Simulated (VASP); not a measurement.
# Al2O3 (Cmmm) in VASP: notebook, part 2 of 2

VASP 6.6.1. Earlier steps stand in the parts before.

## Step 3: Single point, PBE (atoms taken out)

INCAR

```
PREC = Accurate ; ENCUT = 520
EDIFF = 1E-7 ; ISMEAR = 0
SIGMA = 0.1 ; LREAL = False
LASPH = True ; NELM = 100
ALGO = Normal ; ISIF = 2
LWAVE = False ; LCHARG = False
GGA = PE ; NBANDS = 35
```

KPOINTS

```
Automatic mesh
0
Gamma
  4 4 4
```

POSCAR

```
Al2O3
1.0
    3.2093043100     -3.2093043100      0.0000000000
    3.2093043100      3.2093043100      0.0000000000
    0.0000000000      0.0000000000      5.9002341900
Al O
4 6
Direct
    0.0000000000      0.0000000000      0.7500000000
    0.0000000000      0.0000000000      0.2500000000
    0.5000000000      0.5000000000      0.0000000000
    0.5000000000      0.5000000000      0.5000000000
    0.6950000000      0.3050000000      0.7500000000
    0.6950000000      0.3050000000      0.2500000000
    0.3050000000      0.6950000000      0.7500000000
    0.3050000000      0.6950000000      0.2500000000
    0.8050000000      0.8050000000      0.0000000000
    0.1950000000      0.1950000000      0.0000000000
```

Potentials or basis: VASP PAW PBE potentials, release 64 (Al, O).

On the command line:

```bash
$ cat potpaw_PBE.64/Al/POTCAR potpaw_PBE.64/O/POTCAR > POTCAR
$ mpirun -np 1 vasp_std > vasp.out
```

It took 91 s on 1 thread of Oxide Virtual Turin-like, shared host; peak memory 0.22 GiB.

It converged, with:

| Quantity | Value |
| --- | --- |
| Free energy | -66.3186 eV |
| Pressure | -15.5 GPa |
| Largest force | 5.097 eV/Å |
| Band gap on the k mesh | zero (bands 24 and 25 overlap by 0.34 eV) |

Forces on the atoms (eV/Å):
```
Al   0.000  0.000  5.097
Al   0.000  0.000 -5.097
Al   0.000  0.000  0.000
Al   0.000  0.000  0.000
O    0.000 -0.412 -2.639
O    0.000 -0.412  2.639
O    0.000  0.412 -2.639
O    0.000  0.412  2.639
O   -0.373  0.000  0.000
O    0.373  0.000  0.000
```

Stress tensor (GPa, compression positive):
```
 -3.42   0.00   0.00
  0.00 -23.75   0.00
  0.00   0.00 -19.23
```

Levels at points of the mesh, in eV from the Fermi level:
| k point | band 22 | band 23 | band 24 | band 25 | band 26 | band 27 |
| --- | --- | --- | --- | --- | --- | --- |
| (0.00, 0.00, 0.00) | -0.94 | -0.62 | -0.13 | -0.05 | 2.34 | 4.48 |
| (0.50, 0.00, 0.00) | -0.79 | -0.46 | -0.27 | 0.31 | 2.33 | 5.77 |
| (0.50, 0.50, 0.00) | -0.66 | -0.66 | -0.41 | -0.16 | 3.00 | 4.82 |
| (0.00, 0.00, 0.50) | -0.34 | -0.06 | 0.18 | 0.24 | 3.02 | 3.76 |
| (0.50, 0.00, 0.50) | -0.98 | -0.23 | -0.09 | 0.49 | 2.85 | 5.22 |
| (0.50, 0.50, 0.50) | -0.92 | -0.30 | -0.24 | -0.16 | 3.11 | 4.95 |

Caveat: the cell differs from its parent crystal (atoms taken out); the stress differs along the axes, from -24 to -3 GPa; semilocal functionals underestimate gaps, and a narrow one can read as zero; forces of over 1 eV/Å act on the atoms, so gaps and moduli don't describe the material at rest.

## Step 4: Single point, PBE (atoms taken out)

INCAR

```
PREC = Accurate ; ENCUT = 520
EDIFF = 1E-6 ; ISMEAR = 0
SIGMA = 0.02 ; LREAL = F
LASPH = T ; NELM = 80
ALGO = Normal ; ISIF = 2
LWAVE = F ; LCHARG = F
GGA = PE ; NBANDS = 35
```

KPOINTS

```
Automatic mesh
0
Gamma
  6 6 6
```

POSCAR

```
Al2O3
1.0
    2.8802765760     -3.1249902401      0.0000000000
    2.8802765760      3.1249902401      0.0000000000
    0.0000000000      0.0000000000      6.2064615722
Al O
4 6
Direct
    0.0000000000      0.0000000000      0.7998050157
    0.0000000000      0.0000000000      0.2001949843
    0.5000000000      0.5000000000      0.0000000000
    0.5000000000      0.5000000000      0.5000000000
    0.7114997414      0.7114997414      0.7134280669
    0.7114997414      0.7114997414      0.2865719331
    0.2885002586      0.2885002586      0.7134280669
    0.2885002586      0.2885002586      0.2865719331
    0.2082231690      0.7917768310      0.0000000000
    0.7917768310      0.2082231690      0.0000000000
```

On the command line:

```bash
$ cat potpaw_PBE.64/Al/POTCAR potpaw_PBE.64/O/POTCAR > POTCAR
$ mpirun -np 1 vasp_std > vasp.out
```

It took 2.9 min on 1 thread of Oxide Virtual Turin-like, shared host; peak memory 0.26 GiB.

The run converged. Its results:

- Free energy: -70.9491 eV
- Pressure: 0.0 GPa
- Largest force: 0.021 eV/Å
- Band gap on the k mesh: 2.34 eV (least direct gap 2.85 eV)

Forces in eV/Å, atoms in the order of the input:
```
Al   0.000  0.000  0.005
Al   0.000  0.000 -0.005
Al   0.000  0.000  0.000
Al   0.000  0.000  0.000
O   -0.007  0.000 -0.009
O   -0.007  0.000  0.009
O    0.007  0.000 -0.009
O    0.007  0.000  0.009
O    0.000 -0.021  0.000
O    0.000  0.021  0.000
```

Stress tensor (GPa, compression positive):
```
 0.03  0.00  0.00
 0.00 -0.15  0.00
 0.00  0.00  0.07
```

Levels at points of the mesh, in eV from the valence-band top:
```tsv
k point	band 22	band 23	band 24	band 25	band 26	band 27
(0.00, 0.00, 0.00)	-0.89	-0.87	-0.51	2.34	4.60	6.13
(0.50, 0.00, 0.00)	-1.00	-0.71	-0.51	4.51	4.84	7.32
(0.50, 0.50, 0.00)	-0.75	-0.29	-0.19	4.34	5.75	6.93
(0.00, 0.00, 0.50)	-0.62	-0.44	-0.42	3.47	5.18	5.50
(0.50, 0.00, 0.50)	-0.95	-0.53	-0.32	4.73	5.20	7.67
(0.50, 0.50, 0.50)	-0.51	-0.36	-0.11	4.55	5.83	7.48
```

Caveat: the cell differs from its parent crystal (atoms taken out).

## Step 5: Relaxation of cell and atoms, PBE (atoms taken out)

INCAR

```
SYSTEM = Al2O3
  ALGO = Normal
  EDIFF = 1E-7
  EDIFFG = -0.04
  ENCUT = 600
  GGA = PE
  IBRION = 2
  ISIF = 3
  ISMEAR = 0
  LASPH = .TRUE.
  LCHARG = .FALSE.
  LREAL = .FALSE.
  LWAVE = .FALSE.
  NELM = 100
  NSW = 90
  PREC = Accurate
  SIGMA = 0.1
```

KPOINTS

```
k-points
0
G
  4 4 4
  0 0 0
```

POSCAR

```
Al2O3
1.0
    3.2093043100     -3.2093043100      0.0000000000
    3.2093043100      3.2093043100      0.0000000000
    0.0000000000      0.0000000000      5.9002341900
Al O
4 6
Direct
    0.0000000000      0.0000000000      0.7500000000
    0.0000000000      0.0000000000      0.2500000000
    0.5000000000      0.5000000000      0.0000000000
    0.5000000000      0.5000000000      0.5000000000
    0.6950000000      0.3050000000      0.7500000000
    0.6950000000      0.3050000000      0.2500000000
    0.3050000000      0.6950000000      0.7500000000
    0.3050000000      0.6950000000      0.2500000000
    0.8050000000      0.8050000000      0.0000000000
    0.1950000000      0.1950000000      0.0000000000
```

On the command line:

```bash
$ cat potpaw_PBE.64/Al/POTCAR potpaw_PBE.64/O/POTCAR > POTCAR
$ mpirun -np 1 vasp_std > vasp.out
```

It took 16 min on 1 thread of Oxide Virtual Turin-like, shared host; peak memory 0.25 GiB.

The run converged. Its results:

| Item | Value |
| --- | --- |
| Free energy | -70.9920 eV |
| Relaxed volume | 11.15 Å³/atom |
| Relaxed cell | a = 4.246 Å, b = 4.246 Å, c = 6.204 Å, α = 90.00°, β = 90.00°, γ = 85.40° |
| Space group after relaxing (to 0.1 Å) | Cmmm (No. 65) |
| Energy gained by relaxing | 465.9 meV/atom |
| Ionic steps | 16 |
| Pressure after relaxing | 0.0 GPa |
| Largest force after relaxing | 0.028 eV/Å |
| Band gap on the k mesh | 2.39 eV (least direct gap 2.87 eV) |

Forces on the atoms (eV/Å):
```
Al   0.000  0.000  0.004
Al   0.000  0.000 -0.004
Al   0.000  0.000  0.000
Al   0.000  0.000  0.000
O    0.000  0.024 -0.013
O    0.000  0.024  0.013
O    0.000 -0.024 -0.013
O    0.000 -0.024  0.013
O   -0.026  0.000  0.000
O    0.026  0.000  0.000
```

Stress tensor (GPa, compression positive):
```
-0.01  0.00  0.00
 0.00 -0.03  0.00
 0.00  0.00  0.08
```

The path:
```csv
step,energy change (eV),largest force (eV/Å),pressure (GPa),volume (Å³)
1,0.0000,5.1015,-15.66,121.54
2,-2.7311,3.0166,23.70,101.65
3,-3.0941,2.0580,10.42,105.90
4,-4.1177,2.8037,6.96,109.19
5,-4.1842,1.9174,7.31,108.56
6,-4.2739,2.2740,-6.07,116.30
7,-4.4882,0.6530,-0.84,112.61
8,-4.6172,0.1938,-2.50,113.40
9,-4.6192,0.2401,-2.68,113.50
10,-4.6498,0.2910,0.96,111.10
11,-4.6506,0.2700,0.45,111.42
12,-4.6574,0.1002,0.16,111.40
13,-4.6575,0.1179,0.15,111.40
14,-4.6585,0.1002,-0.06,111.54
15,-4.6587,0.0472,0.00,111.50
16,-4.6590,0.0276,0.01,111.52
```

Final structure:
```
CELL_PARAMETERS angstrom
3.12072 -2.87975 0.00000
3.12072 2.87975 0.00000
0.00000 0.00000 6.20444
ATOMIC_POSITIONS crystal
Al 0.00000 0.00000 0.79972
Al 0.00000 0.00000 0.20028
Al 0.50000 0.50000 0.00000
Al 0.50000 0.50000 0.50000
O 0.71160 0.28840 0.71336
O 0.71160 0.28840 0.28664
O 0.28840 0.71160 0.71336
O 0.28840 0.71160 0.28664
O 0.79175 0.79175 0.00000
O 0.20825 0.20825 0.00000
```

Levels at points of the mesh, in eV from the valence-band top:
| k point | band 22 | band 23 | band 24 | band 25 | band 26 | band 27 |
| --- | --- | --- | --- | --- | --- | --- |
| (0.00, 0.00, 0.00) | -0.85 | -0.84 | -0.48 | 2.39 | 4.64 | 6.19 |
| (0.50, 0.00, 0.00) | -0.96 | -0.68 | -0.46 | 4.55 | 4.89 | 7.38 |
| (0.50, 0.50, 0.00) | -0.71 | -0.24 | -0.16 | 4.39 | 5.80 | 6.99 |
| (0.00, 0.00, 0.50) | -0.57 | -0.40 | -0.38 | 3.52 | 5.22 | 5.56 |
| (0.50, 0.00, 0.50) | -0.91 | -0.49 | -0.28 | 4.77 | 5.25 | 7.72 |
| (0.50, 0.50, 0.50) | -0.46 | -0.31 | -0.07 | 4.60 | 5.88 | 7.54 |

Caveat: the cell differs from its parent crystal (atoms taken out). A k mesh can miss the band edges.

## Step 6: Single point, PBE, collinear spin, ferromagnetic start (atoms taken out)

INCAR

```
SYSTEM = Al2O3
ALGO = Normal
EDIFF = 1E-6
ENCUT = 520
GGA = PE
ISIF = 2
ISMEAR = 0
ISPIN = 2
LASPH = .TRUE.
LCHARG = .FALSE.
LORBIT = 11
LREAL = .FALSE.
LWAVE = .FALSE.
MAGMOM = 0 0 0 0 1 1 1 1 1 1
NBANDS = 39
NELM = 150
PREC = Accurate
SIGMA = 0.1
```

KPOINTS is that of step 5.

POSCAR is that of step 5.

Potentials or basis: VASP PAW PBE potentials, release 64 (Al, O).

On the command line:

```bash
$ cat potpaw_PBE.64/Al/POTCAR potpaw_PBE.64/O/POTCAR > POTCAR
$ mpirun -np 1 vasp_std > vasp.out
```

Run time: 4.2 min. Hardware: 1 thread of Oxide Virtual Turin-like, shared host; peak memory 0.31 GiB.

It converged, with:

| Property | Result |
| --- | --- |
| Free energy | -66.3702 eV |
| Pressure | -15.2 GPa |
| Largest force | 4.575 eV/Å |
| Net moment | -1.28 μB per cell |
| Site moments | Al -0.04, -0.00, +0.00 (each value once); O -0.07, -0.22 (each value once) μB |
| Valence electrons inside the program's atomic spheres | Al 0.65, 0.66 (each value once); O 5.03 |

Forces in eV/Å, atoms in the order of the input:
```
Al   0.000  0.000  4.575
Al   0.000  0.000 -4.575
Al   0.000  0.000  0.000
Al   0.000  0.000  0.000
O    0.000 -0.396 -2.434
O    0.000 -0.396  2.434
O    0.000  0.396 -2.434
O    0.000  0.396  2.434
O   -0.305  0.000  0.000
O    0.305  0.000  0.000
```

Stress tensor (GPa, compression positive):
```
 -2.41   0.00   0.00
  0.00 -24.19   0.00
  0.00   0.00 -19.13
```

Levels at points of the mesh, in eV from the Fermi level:
Spin up:
```
           k point  band 20  band 21  band 22  band 23  band 24  band 25  band 26  band 27  band 28  band 29
(0.00, 0.00, 0.00)    -1.60    -1.22    -0.62    -0.45     0.01     0.08     2.66     4.77     5.78     8.26
(0.50, 0.00, 0.00)    -1.40    -0.92    -0.71    -0.34    -0.13     0.85     2.59     6.02     6.54     7.24
(0.50, 0.50, 0.00)    -1.01    -0.65    -0.61    -0.54    -0.03     0.23     3.29     4.95     6.24     6.55
(0.00, 0.00, 0.50)    -2.13    -1.55    -0.32     0.07     0.32     0.76     3.34     3.91     5.18     6.58
(0.50, 0.00, 0.50)    -1.25    -1.03    -0.98    -0.10     0.04     1.07     3.12     5.42     6.06     6.92
(0.50, 0.50, 0.50)    -1.08    -0.83    -0.80    -0.18    -0.02     0.44     3.41     5.09     5.36     6.75
```
Spin down:
| k point | band 21 | band 22 | band 23 | band 24 | band 25 | band 26 | band 27 | band 28 | band 29 | band 30 |
| --- | --- | --- | --- | --- | --- | --- | --- | --- | --- | --- |
| (0.00, 0.00, 0.00) | -1.37 | -1.18 | -0.79 | -0.64 | -0.48 | 2.18 | 4.37 | 5.44 | 8.04 | 8.44 |
| (0.50, 0.00, 0.00) | -1.06 | -0.88 | -0.87 | -0.79 | 0.07 | 2.20 | 5.70 | 6.15 | 6.92 | 7.83 |
| (0.50, 0.50, 0.00) | -1.08 | -0.82 | -0.81 | -0.77 | -0.71 | 2.86 | 4.79 | 5.86 | 6.33 | 8.75 |
| (0.00, 0.00, 0.50) | -1.69 | -0.56 | -0.49 | -0.22 | -0.06 | 2.83 | 3.66 | 4.86 | 6.41 | 8.56 |
| (0.50, 0.00, 0.50) | -1.20 | -1.14 | -0.62 | -0.58 | 0.24 | 2.72 | 5.11 | 5.76 | 6.74 | 7.59 |
| (0.50, 0.50, 0.50) | -0.98 | -0.95 | -0.81 | -0.69 | -0.56 | 2.97 | 4.94 | 5.04 | 6.56 | 7.68 |

Caveat: the cell differs from its parent crystal (atoms taken out); the stress differs along the axes, from -24 to -2 GPa; a moment this small can come from the mesh or the smearing; forces of over 1 eV/Å act on the atoms, so gaps and moduli don't describe the material at rest.

## Step 7: Summary

```csv
task,spin,cell,k mesh,cutoff (eV),smearing,gap on the mesh (eV),pressure (GPa),largest force (eV/Å)
single point,off,"a = 4.250, b = 4.250, c = 6.206 Å, angles 90.0, 90.0, 85.3°, 10 atoms, atomic positions A",4 × 4 × 4,520,gaussian 0.1 eV,2.38,0.0,0.02
single point,off,"a = 4.539, b = 4.539, c = 5.900 Å, 10 atoms, atomic positions B",4 × 4 × 4,520,gaussian 0.1 eV,none,-15.5,5.10
single point,off,"a = 4.250, b = 4.250, c = 6.206 Å, angles 90.0, 90.0, 94.7°, 10 atoms, atomic positions C",6 × 6 × 6,520,gaussian 0.02 eV,2.34,0.0,0.02
relaxation of cell and atoms,off,"relaxed from a = 4.539, b = 4.539, c = 5.900 Å, 10 atoms, atomic positions B",4 × 4 × 4,600,gaussian 0.1 eV,2.39,0.0,0.03
single point,"collinear, ferromagnetic start","a = 4.539, b = 4.539, c = 5.900 Å, 10 atoms, atomic positions B",4 × 4 × 4,520,gaussian 0.1 eV,none,-15.2,4.58
```

Alike in all rows: level PBE; potentials or basis VASP PAW PBE potentials, release 64 (Al, O).

Caveats: forces of over 1 eV/Å act on the atoms, so gaps and moduli don't describe the material at rest (at least some runs); the stress differs along the axes, from -24 to -3 GPa (at least some runs); semilocal functionals underestimate gaps, and a narrow one can read as zero (at least some runs); the stress differs along the axes, from -24 to -2 GPa (at least some runs); a moment this small can come from the mesh or the smearing (at least some runs).

Total energies depend on the potentials used, so only differences within one code and one set of settings carry meaning.
